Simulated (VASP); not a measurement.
# Ca3Mg (P1) in VASP: single point with LDA

Aim: the single point of Ca3Mg with LDA.

Everything below comes from runs of VASP 6.6.1. Logs are shortened: lines on timing, memory, paths and dates and some standing lists are left out, and cuts for length are marked.

### 1 The cell of the first run

The typed cell holds 8 atoms: a = 11.538 Å, b = 5.769 Å, c = 5.769 Å, α = 60.00°, β = 60.00°, γ = 60.00°.

### 2 Single point, LDA

File INCAR:

```
ALGO = Normal
EDIFF = 1E-6
ENCUT = 520
GGA_COMPAT = False
ISIF = 2
ISMEAR = -1
LASPH = True
LCHARG = False
LREAL = False
LWAVE = False
NBANDS = 42
NELM = 120
PREC = Accurate
SIGMA = 0.1
```

File KPOINTS:

```
k-points
0
Gamma
  1 2 2
```

File POSCAR:

```
Ca3Mg
1.0
    0.0000000000      8.1588480000      8.1588480000
    4.0794240000      0.0000000000      4.0794240000
    4.0794240000      4.0794240000      0.0000000000
Ca Mg
6 2
Direct
    0.2508685050      0.4873864546      0.5022164894
    0.1225915718      0.2571181618      0.2460036025
    0.3747871636      0.7451624298      0.7515559795
    0.7457367143      0.5021710173      0.5018447457
    0.6288935644      0.2521363310      0.2448992799
    0.8767637294      0.7526819963      0.7475660780
    0.0012324657     -0.0049135613     -0.0052307630
    0.4930128616      0.0010043085      0.0138139600
```

Potentials or basis: VASP PAW LDA potentials, release 64 (Ca_sv, Mg).

On the command line:

```sh
$ cat potpaw_LDA.64/Ca_sv/POTCAR potpaw_LDA.64/Mg/POTCAR > POTCAR
$ mpirun -np 1 vasp_std > vasp.out
```

OUTCAR:

```text
EDIFF = 1E-6
   ENCUT = 520
   ISIF = 2
   ISMEAR = -1
   LASPH = True
   LREAL = False
   NELM = 120
   PREC = Accurate

 ion  position               nearest neighbor table
   1  0.251  0.487  0.502-
   2  0.123  0.257  0.246-
   3  0.375  0.745  0.752-
   4  0.746  0.502  0.502-
   5  0.629  0.252  0.245-
   6  0.877  0.753  0.748-
   7  0.001  0.995  0.995-
   8  0.493  0.001  0.014-

  LATTYP: Found a trigonal (rhomboedric) cell.
 ALAT       =     9.9925072445
 COS(alpha) =     0.8333333333

  Lattice vectors:

 A1 = (   4.0794240000,  -4.0794240000,  -8.1588480000)
 A2 = (   8.1588480000,  -4.0794240000,  -4.0794240000)
 A3 = (   4.0794240000,  -8.1588480000,  -4.0794240000)

Analysis of symmetry for initial positions (statically):
=====================================================================
 Subroutine PRICEL returns:
 Original cell was already a primitive cell.

 Routine SETGRP: Setting up the symmetry group for a
 trigonal (rhombohedral) supercell.

 Subroutine GETGRP returns: Found  1 space group operations
 (whereof  1 operations were pure point group operations)
 out of a pool of 12 trial point group operations.

The static configuration has the point symmetry C_1 .

Analysis of symmetry for dynamics (positions and initial velocities):
=====================================================================
 Subroutine PRICEL returns:
 Original cell was already a primitive cell.

 Routine SETGRP: Setting up the symmetry group for a
 trigonal (rhombohedral) supercell.

 Subroutine GETGRP returns: Found  1 space group operations
 (whereof  1 operations were pure point group operations)
 out of a pool of 12 trial point group operations.

The dynamic configuration has the point symmetry C_1 .

 Subroutine INISYM returns: Found  1 space group operations
 (whereof  1 operations are pure point group operations),
 and found     1 'primitive' translations

----------------------------------------------------------------------------------------

                                     Primitive cell

  volume of cell :     271.5542

  direct lattice vectors                    reciprocal lattice vectors
     0.000000000  8.158848000  8.158848000    -0.061283162  0.061283162  0.061283162
     4.079424000  0.000000000  4.079424000     0.122566323 -0.122566323  0.122566323
     4.079424000  4.079424000  0.000000000     0.122566323  0.122566323 -0.122566323

  length of vectors
    11.538353495  5.769176747  5.769176747     0.106145549  0.212291099  0.212291099

  position of ions in fractional coordinates (direct lattice)
     0.250868505  0.487386455  0.502216489
     0.122591572  0.257118162  0.246003602
     0.374787164  0.745162430  0.751555979
     0.745736714  0.502171017  0.501844746
     0.628893564  0.252136331  0.244899280
     0.876763729  0.752681996  0.747566078
     0.001232466  0.995086439  0.994769237
     0.493012862  0.001004309  0.013813960

  ion indices of the primitive-cell ions
   primitive index   ion index
                 1           1
                 2           2
                 3           3
                 4           4
                 5           5
                 6           6
                 7           7
                 8           8

----------------------------------------------------------------------------------------

 KPOINTS: k-points

Automatic generation of k-mesh.
 Grid dimensions read from file:
 generate k-points for:    1    2    2

 Generating k-lattice:

  Cartesian coordinates                     Fractional coordinates (reciprocal lattice)
    -0.061283162  0.061283162  0.061283162     1.000000000  0.000000000  0.000000000
     0.061283162 -0.061283162  0.061283162     0.000000000  0.500000000  0.000000000
     0.061283162  0.061283162 -0.061283162     0.000000000  0.000000000  0.500000000

  Length of vectors
     0.106145549  0.106145549  0.106145549

  Shift w.r.t. Gamma in fractional coordinates (k-lattice)
     0.000000000  0.000000000  0.000000000

 -----------------------------------------------------------------------------
|                                                                             |
|           W    W    AA    RRRRR   N    N  II  N    N   GGGG   !!!           |
|           W    W   A  A   R    R  NN   N  II  NN   N  G    G  !!!           |
|           W    W  A    A  R    R  N N  N  II  N N  N  G       !!!           |
|           W WW W  AAAAAA  RRRRR   N  N N  II  N  N N  G  GGG   !            |
|           WW  WW  A    A  R   R   N   NN  II  N   NN  G    G                |
|           W    W  A    A  R    R  N    N  II  N    N   GGGG   !!!           |
|                                                                             |
|     Your reciprocal lattice and k-lattice belong to different lattice       |
|     classes:                                                                |
|                                                                             |
|        The reciprocal lattice is rhombohedral (trigonal),                   |
|        whereas your k-lattice is body-centered cubic.                       |
|                                                                             |
|     Results are often still useful ...                                      |
|                                                                             |
 -----------------------------------------------------------------------------

 Subroutine IBZKPT returns following result:
 ===========================================

 Found      4 irreducible k-points:

 Following reciprocal coordinates:
            Coordinates               Weight
  0.000000  0.000000  0.000000      1.000000
  0.000000  0.500000  0.000000      1.000000
  0.000000  0.000000  0.500000      1.000000
  0.000000  0.500000  0.500000      1.000000
   k-points           NKPTS =      4   k-points in BZ     NKDIM =      4   number of bands    NBANDS=     42
   number of dos      NEDOS =    301   number of ions     NIONS =      8
   total plane-waves  NPLWV = 207360
   dimension x,y,z NGX =    90 NGY =   48 NGZ =   48
   dimension x,y,z NGXF=   180 NGYF=   96 NGZF=   96
   ions per type =               6   2
   NGX,Y,Z   is equivalent  to a cutoff of  12.97, 13.83, 13.83 a.u.
   NGXF,Y,Z  is equivalent  to a cutoff of  25.93, 27.66, 27.66 a.u.
 SYSTEM =  unknown system
   PREC   = accura    normal or accurate (medium, high low for compatibility)
   ISTART =      0    job   : 0-new  1-cont  2-samecut
   ICHARG =      2    charge: 1-file 2-atom 10-const
   ISPIN  =      1    spin polarized calculation?
   LNONCOLLINEAR =      F non collinear calculations
   LSORBIT =      F    spin-orbit coupling
   LASPH  =      T    aspherical Exc in radial PAW
   ENCUT  =  520.0 eV  38.22 Ry    6.18 a.u.  21.45 10.73 10.73*2*pi/ulx,y,z
   NELM   =    120;   NELMIN=  2; NELMDL= -5     # of ELM steps
   EDIFF  = 0.1E-05   stopping-criterion for ELM
   LREAL  =      F    real-space projection
   EDIFFG = 0.1E-04   stopping-criterion for IOM
   NSW    =      0    number of steps for IOM
   IBRION =     -1    ionic relax: 0-MD 1-quasi-New 2-CG
   NFREE  =      0    steps in history (QN), initial steepest desc. (CG)
   ISIF   =      2    stress and relaxation
   ISYM   =      2    0-nonsym 1-usesym 2-fastsym
   POTIM  = 0.5000    time-step for ionic-motion
   TEBEG  =    0.0;   TEEND  =   0.0 temperature during run
   PSTRESS=    0.0 pullay stress
   NELECT =      64.0000    total number of electrons
   NUPDOWN=      -1.0000    fix difference up-down
   EMIN   =  10.00;   EMAX   =-10.00  energy-range for DOS
   EFERMI =   0.00;   METHOD = LEGACY
   ISMEAR =    -1;   SIGMA  =   0.10  broadening in eV -4-tet -1-fermi 0-gaus
   EFERMI_NEDOS =   21; number of points for ismear=-14 and -15
   IALGO  =     38    algorithm
   IMIX   =      4    mixing-type and parameters
     AMIX     =   0.40;   BMIX     =  1.00
     AMIX_MAG =   1.60;   BMIX_MAG =  1.00
  volume/ion in A,a.u.               =      33.94       229.07
  Fermi-wavevector in a.u.,A,eV,Ry     =   1.011229  1.910945 13.913088  1.022583
  Thomas-Fermi vector in A             =   2.144265
   LORBIT       =      0    0 simple, 1 ext, 2 COOP (PROOUT), +10 PAW based schemes
   GGA     = CA    functional components
   LHFCALC =     F    Hartree Fock is set to
   AEXX    =    0.0000 exact exchange contribution
   IVDW    =     0    specifies the selected vdW correction
   LEPSILON=     F    determine dielectric tensor
   LRPA    =     F    only Hartree local field effects (RPA)
 non-spin polarized calculation
  energy-cutoff  :      520.00
  volume of cell :      271.55
 maximum number of plane-waves:      7343
 NGX is ok and might be reduce to    90
   NGX = 43   NGY = 21   NGZ = 21

 number of electron      64.0000002 magnetization

 Free energy of the ion-electron system (eV)
  ---------------------------------------------------
  ext. energy  EPLUGINS =         0.00000000
  ---------------------------------------------------
  free energy    TOTEN  =       -16.31281185 eV

  energy without entropy =      -15.78835105  energy(sigma->0) =      -16.05058145

 E-fermi :   2.1964     XC(G=0):  -8.4019

 val. band max:        2.1774386925   @ k =   0.0000   0.5000   0.0000
 cond. band min:       2.2378586447   @ k =   0.0000   0.0000   0.0000
 fundamental gap:      0.0604199522
 Fermi energy:         2.1964159413

 k-point     1 :       0.0000    0.0000    0.0000
  band No.  band energies     occupation
      1     -38.9830      2.00000
      2     -38.9631      2.00000
      3     -38.9464      2.00000
      4     -38.9376      2.00000
      5     -38.9212      2.00000
      6     -38.9141      2.00000
[... 34 lines left out ...]
     41       3.4803      0.00001
     42       3.5144      0.00000

 k-point     2 :       0.0000    0.5000    0.0000
  band No.  band energies     occupation
      1     -38.9714      2.00000
      2     -38.9584      2.00000
      3     -38.9497      2.00000
      4     -38.9426      2.00000
      5     -38.9248      2.00000
      6     -38.9185      2.00000
[... 34 lines left out ...]
     41       3.7266      0.00000
     42       3.7935      0.00000

 k-point     3 :       0.0000    0.0000    0.5000
  band No.  band energies     occupation
      1     -38.9709      2.00000
      2     -38.9581      2.00000
      3     -38.9500      2.00000
      4     -38.9424      2.00000
      5     -38.9246      2.00000
      6     -38.9193      2.00000
[... 34 lines left out ...]
     41       3.7043      0.00000
     42       3.8120      0.00000

 k-point     4 :       0.0000    0.5000    0.5000
  band No.  band energies     occupation
      1     -38.9710      2.00000
      2     -38.9582      2.00000
      3     -38.9501      2.00000
      4     -38.9424      2.00000
      5     -38.9244      2.00000
      6     -38.9193      2.00000
[... 34 lines left out ...]
     41       3.7411      0.00000
     42       3.8090      0.00000

------------------------ aborting loop because EDIFF is reached ----------------------------------------

  FORCE on cell =-STRESS in cart. coord.  units (eV):
  Direction    XX          YY          ZZ          XY          YZ          ZX
  --------------------------------------------------------------------------------------
  -------------------------------------------------------------------------------------
  Total       -2.5018303     -2.4925424     -2.5147777      0.0630462      0.0065063     -0.0474950
  in kB      -14.7608683    -14.7060691    -14.8372582      0.3719743      0.0383872     -0.2802221
  external PRESSURE =     -14.7680652 kB  Pullay stress =       0.0000000 kB

 VOLUME and BASIS-vectors are now :
 -----------------------------------------------------------------------------
  energy-cutoff  :      520.00
  volume of cell :      271.55
      direct lattice vectors                 reciprocal lattice vectors
     0.000000000  8.158848000  8.158848000    -0.061283162  0.061283162  0.061283162
     4.079424000  0.000000000  4.079424000     0.122566323 -0.122566323  0.122566323
     4.079424000  4.079424000  0.000000000     0.122566323  0.122566323 -0.122566323

 POSITION                                       TOTAL-FORCE (eV/Angst)
 -----------------------------------------------------------------------------------
      4.03701      4.09555      4.03505         0.044810     -0.021709      0.143320
      2.05245      2.00376      2.04910        -0.052670      0.041725     -0.135444
      6.10575      6.12375      6.09767         0.030414     -0.008248     -0.056883
      4.09581      8.13159      8.13292        -0.002595      0.033688      0.112323
      2.02762      6.13010      6.15962         0.026496     -0.013336     -0.112623
      6.12015     10.20302     10.22389        -0.024191     -0.039249     -0.080706
      8.11746      4.06814      4.06944         0.065516      0.001601      0.048122
      0.06045      4.07877      4.02651        -0.087780      0.005527      0.081892
 -----------------------------------------------------------------------------------
    total drift:                                0.000141     -0.000166     -0.000107

  FREE ENERGIE OF THE ION-ELECTRON SYSTEM (eV)
  ---------------------------------------------------
  free  energy   TOTEN  =       -16.3128118489 eV

  energy  without entropy=      -15.7883510510  energy(sigma->0) =      -16.05058145
```

Wall time 73 s (1 thread of Intel Xeon Platinum 8375C at 2.90GHz (Ice Lake), shared host); peak memory 0.35 GiB.

Results:

```
Free energy            : -16.3128 eV
Pressure               : -1.5 GPa
Largest force          : 0.152 eV/Å
Band gap on the k mesh : zero (bands 32 and 33 overlap by 0.07 eV)
```

Forces on the atoms (eV/Å):
```
Ca   0.045 -0.022  0.143
Ca  -0.053  0.042 -0.135
Ca   0.030 -0.008 -0.057
Ca  -0.003  0.034  0.112
Ca   0.026 -0.013 -0.113
Ca  -0.024 -0.039 -0.081
Mg   0.066  0.002  0.048
Mg  -0.088  0.006  0.082
```

Caveat: the k points lie up to 0.67 Å⁻¹ apart.
